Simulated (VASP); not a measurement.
# ZnS (F-43m) in VASP: a series of runs, part 2 of 2

VASP 6.6.1.

## 3. Relaxation of cell and atoms, r2SCAN, target pressure 10 GPa, at which the enthalpy is minimised

This run uses another cell than the first one, of 19.73 Å³/atom.

POSCAR

```
ZnS
1.0
    0.0000000000      2.7020000000      2.7020000000
    2.7020000000      0.0000000000      2.7020000000
    2.7020000000      2.7020000000      0.0000000000
Zn S
1 1
Direct
    0.2500000000      0.2500000000      0.2500000000
    0.0000000000      0.0000000000      0.0000000000
```

INCAR.step1

```
ALGO = Normal
EDIFF = 1E-5
EDIFFG = -0.005
ENCUT = 550
GGA = PE
GGA_COMPAT = False
IBRION = 2
ISIF = 3
ISMEAR = 0
LASPH = True
LCHARG = False
LREAL = False
LWAVE = True
NELM = 120
NELMIN = 4
NSW = 100
PREC = Accurate
SIGMA = 0.01
```

INCAR.step2

```
ALGO = Normal
EDIFF = 1E-7
EDIFFG = -0.01
ENCUT = 550
GGA_COMPAT = False
IBRION = 2
ISIF = 3
ISMEAR = 0
ISTART = 1
LASPH = True
LCHARG = False
LMIXTAU = True
LREAL = False
LWAVE = False
METAGGA = R2SCAN
NELM = 120
NELMIN = 4
NSW = 80
PREC = Accurate
PSTRESS = 100.0
SIGMA = 0.01
```

KPOINTS

```
k-points
0
Gamma
  6 6 6
```

Potentials or basis: VASP PAW PBE potentials, release 64 (Zn, S).

Command:

```console
> cat potpaw_PBE.64/Zn/POTCAR potpaw_PBE.64/S/POTCAR > POTCAR
> cp INCAR.step1 INCAR
> mpirun -np 1 vasp_std > vasp.out
> cp INCAR.step2 INCAR
> mpirun -np 1 vasp_std > vasp.out
```

OUTCAR:

```text
EDIFF = 1E-7
   EDIFFG = -0.01
   ENCUT = 550
   IBRION = 2
   ISIF = 3
   ISMEAR = 0
   ISTART = 1
   LASPH = True
   LREAL = False
   METAGGA = R2SCAN
   NELM = 120
   NELMIN = 4
   NSW = 80
   PREC = Accurate
   PSTRESS = 100.0

 ion  position               nearest neighbor table
   1  0.250  0.250  0.250-   2 2.34   2 2.34   2 2.34   2 2.34
   2  0.000  0.000  0.000-   1 2.34   1 2.34   1 2.34   1 2.34

  LATTYP: Found a face centered cubic cell.
 ALAT       =     5.4040000000

  Lattice vectors:

 A1 = (   0.0000000000,   2.7020000000,   2.7020000000)
 A2 = (   2.7020000000,   0.0000000000,   2.7020000000)
 A3 = (   2.7020000000,   2.7020000000,   0.0000000000)

Analysis of symmetry for initial positions (statically):
=====================================================================
 Subroutine PRICEL returns:
 Original cell was already a primitive cell.

 Routine SETGRP: Setting up the symmetry group for a
 face centered cubic supercell.

 Subroutine GETGRP returns: Found 24 space group operations
 (whereof 24 operations were pure point group operations)
 out of a pool of 48 trial point group operations.

The static configuration has the point symmetry T_d .

Analysis of symmetry for dynamics (positions and initial velocities):
=====================================================================
 Subroutine PRICEL returns:
 Original cell was already a primitive cell.

 Routine SETGRP: Setting up the symmetry group for a
 face centered cubic supercell.

 Subroutine GETGRP returns: Found 24 space group operations
 (whereof 24 operations were pure point group operations)
 out of a pool of 48 trial point group operations.

The dynamic configuration has the point symmetry T_d .

 Subroutine INISYM returns: Found 24 space group operations
 (whereof 24 operations are pure point group operations),
 and found     1 'primitive' translations

[... 96 lines left out ...]
   NELECT =      18.0000    total number of electrons
   NUPDOWN=      -1.0000    fix difference up-down
   EMIN   =  10.00;   EMAX   =-10.00  energy-range for DOS
   EFERMI =   0.00;   METHOD = LEGACY
   ISMEAR =     0;   SIGMA  =   0.01  broadening in eV -4-tet -1-fermi 0-gaus
   EFERMI_NEDOS =   21; number of points for ismear=-14 and -15
   IALGO  =     38    algorithm
   IMIX   =      4    mixing-type and parameters
     AMIX     =   0.40;   BMIX     =  1.00
     AMIX_MAG =   1.60;   BMIX_MAG =  1.00
  volume/ion in A,a.u.               =      19.73       133.12
  Fermi-wavevector in a.u.,A,eV,Ry     =   1.260290  2.381602 21.610537  1.588330
  Thomas-Fermi vector in A             =   2.393807
   LORBIT       =      0    0 simple, 1 ext, 2 COOP (PROOUT), +10 PAW based schemes
   METAGGA = R2SCAN    functional components
   LHFCALC =     F    Hartree Fock is set to
   AEXX    =    0.0000 exact exchange contribution
   IVDW    =     0    specifies the selected vdW correction
   LEPSILON=     F    determine dielectric tensor
   LRPA    =     F    only Hartree local field effects (RPA)
 conjugate gradient relaxation of ions
 non-spin polarized calculation
 Gauss-broadening in eV      SIGMA  =   0.01
  energy-cutoff  :      550.00
  volume of cell :       39.45
 maximum number of plane-waves:      1173
 NGX is ok and might be reduce to    30

--------------------------------------- Ionic step        1  -------------------------------------------

 number of electron      18.0000017 magnetization

 Free energy of the ion-electron system (eV)
  ---------------------------------------------------
  ext. energy  EPLUGINS =         0.00000000
  ---------------------------------------------------
  free energy    TOTEN  =       -18.86336875 eV

  energy without entropy =      -18.86336875  energy(sigma->0) =      -18.86336875

------------------------ aborting loop because EDIFF is reached ----------------------------------------

  FORCE on cell =-STRESS in cart. coord.  units (eV):
  Direction    XX          YY          ZZ          XY          YZ          ZX
  --------------------------------------------------------------------------------------
  -------------------------------------------------------------------------------------
  Total       -0.1449098     -0.1449098     -0.1449098      0.0000000     -0.0000000     -0.0000000
  in kB       -5.8846724     -5.8846724     -5.8846724      0.0000000     -0.0000000     -0.0000000
  external PRESSURE =    -105.8846724 kB  Pullay stress =     100.0000000 kB
[... 63 lines left out ...]
--------------------------------------- Ionic step        3  -------------------------------------------

 number of electron      17.9999997 magnetization

 Free energy of the ion-electron system (eV)
  ---------------------------------------------------
  ext. energy  EPLUGINS =         0.00000000
  ---------------------------------------------------
  free energy    TOTEN  =       -18.75885971 eV

  energy without entropy =      -18.75885971  energy(sigma->0) =      -18.75885971

 E-fermi :   3.0040     XC(G=0): -10.8495

 val. band max:        2.9315581502   @ k =   0.0000   0.0000   0.0000
 cond. band min:       6.1312223104   @ k =   0.0000   0.0000   0.0000
 fundamental gap:      3.1996641602
 Fermi energy:         3.0039928281

 k-point     1 :       0.0000    0.0000    0.0000
  band No.  band energies     occupation
      1     -11.5989      2.00000
      2      -4.0835      2.00000
      3      -4.0835      2.00000
      4      -4.0835      2.00000
      5      -3.3878      2.00000
      6      -3.3877      2.00000
      7       2.9316      2.00000
      8       2.9316      2.00000
      9       2.9316      2.00000
     10       6.1312      0.00000
     11       9.7168      0.00000
     12       9.7168      0.00000
     13       9.7168      0.00000
[... 271 lines left out ...]
  energy  without entropy=      -18.7588597067  energy(sigma->0) =      -18.75885971

  enthalpy is  TOTEN    =       -16.5511772796 eV   P V=        2.2076824270

 reached required accuracy - stopping structural energy minimisation
```

OUTCAR.step1:

```text
EDIFF = 1E-5
   EDIFFG = -0.005
   ENCUT = 550
   GGA = PE
   IBRION = 2
   ISIF = 3
   ISMEAR = 0
   LASPH = True
   LREAL = False
   NELM = 120
   NELMIN = 4
   NSW = 100
   PREC = Accurate

[... 272 lines left out ...]
      2      -4.3548      2.00000
      3      -4.3548      2.00000
      4      -4.3548      2.00000
      5      -3.8839      2.00000
      6      -3.8839      2.00000
      7       1.8958      2.00000
      8       1.8958      2.00000
      9       1.8958      2.00000
     10       3.9082      0.00000
     11       8.3051      0.00000
     12       8.3051      0.00000
     13       8.3051      0.00000
[... 267 lines left out ...]
  FREE ENERGIE OF THE ION-ELECTRON SYSTEM (eV)
  ---------------------------------------------------
  free  energy   TOTEN  =        -6.8494058733 eV

  energy  without entropy=       -6.8494058733  energy(sigma->0) =       -6.84940587

 reached required accuracy - stopping structural energy minimisation
```

OSZICAR.step1:

```text
N       E                     dE             d eps       ncg     rms          rms(c)
DAV:   1     0.809007398306E+02    0.80901E+02   -0.90319E+03   416   0.167E+03
DAV:   2    -0.177055696639E+01   -0.82671E+02   -0.78260E+02   459   0.287E+02
DAV:   3    -0.720529988651E+01   -0.54347E+01   -0.54059E+01   516   0.707E+01
[... 21 lines left out ...]
DAV:   2    -0.685137673016E+01    0.13532E-01   -0.49123E-02   491   0.712E+00    0.343E-01
DAV:   3    -0.684982510523E+01    0.15516E-02   -0.18931E-03   426   0.461E-01    0.154E-01
DAV:   4    -0.684946726421E+01    0.35784E-03   -0.21360E-04   479   0.240E-01    0.824E-02
DAV:   5    -0.684940637221E+01    0.60892E-04   -0.59991E-05   608   0.163E-01    0.160E-02
DAV:   6    -0.684940587325E+01    0.49896E-06   -0.18678E-05   312   0.551E-02
   3 F= -.68494059E+01 E0= -.68494059E+01  d E =-.521640E-02
```

Run time: 4.3 min. Hardware: 1 thread of Intel Xeon 8481C, shared host; peak memory 0.18 GiB.

What came out:

* Free energy: -18.7589 eV
* Relaxed volume: 17.69 Å³/atom
* Relaxed cell: a = 3.685 Å, b = 3.685 Å, c = 3.685 Å, α = 60.00°, β = 60.00°, γ = 60.00°
* Space group after relaxing (to 0.1 Å): F-43m (No. 216)
* Energy change on relaxing (the run minimises the enthalpy): +52.3 meV/atom
* Ionic steps: 3
* Pressure after relaxing: 10.0 GPa
* Band gap on the k mesh: 3.20 eV

Step by step:
```csv
step,energy change (eV),largest force (eV/Å),pressure (GPa),volume (Å³)
1,0.0000,0.0000,-0.59,39.45
2,0.3873,0.0000,22.20,32.47
3,0.1045,0.0000,9.96,35.37
```

Final structure:
```
CELL_PARAMETERS angstrom
0.00000 2.60539 2.60539
2.60539 0.00000 2.60539
2.60539 2.60539 0.00000
ATOMIC_POSITIONS crystal
Zn 0.25000 0.25000 0.25000
S 0.00000 0.00000 0.00000
```

Caveat: the cell is relaxed towards a set pressure, so the run minimises the enthalpy, not the energy; the PAW data sets were made with another functional, which shifts forces and pressure a little. A k mesh can miss the band edges.
